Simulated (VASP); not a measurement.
A run of VASP 6.6.1:

The input INCAR:

```
SYSTEM = Re
  ALGO = Normal
  EDIFF = 1E-6
  ENCUT = 600
  GGA = CA
  GGA_COMPAT = .FALSE.
  ISIF = 2
  ISMEAR = -1
  LASPH = .TRUE.
  LCHARG = .FALSE.
  LREAL = .FALSE.
  LWAVE = .FALSE.
  NBANDS = 14
  NELM = 120
  PREC = Accurate
  SIGMA = 0.05
```

File KPOINTS:

```
k-points
0
G
  14 14 8
  0 0 0
```

Contents of POSCAR:

```
Re
1.0
    2.6029010724      0.0000000000      0.0000000000
   -1.3014505362      2.2541784522      0.0000000000
    0.0000000000      0.0000000000      4.0787600000
Re
2
Direct
    0.3333333333      0.6666666667      0.2500000000
    0.6666666667      0.3333333333      0.7500000000
```

Potentials or basis: VASP PAW LDA potentials, release 64 (Re).

The run is started by

```sh
$ cat potpaw_LDA.64/Re/POTCAR > POTCAR
$ mpirun -np 1 vasp_std > vasp.out
```

Hardware: 1 thread of Intel(R) Xeon(R) Processor (Emerald Rapids) (shared host).

Question: How long does it take, and how much memory?

Answer: Run time: 32 s on 1 thread of Intel(R) Xeon(R) Processor (Emerald Rapids), with other jobs on the host, peak memory 0.17 GiB. Counts: scf iterations 12, k points 120.
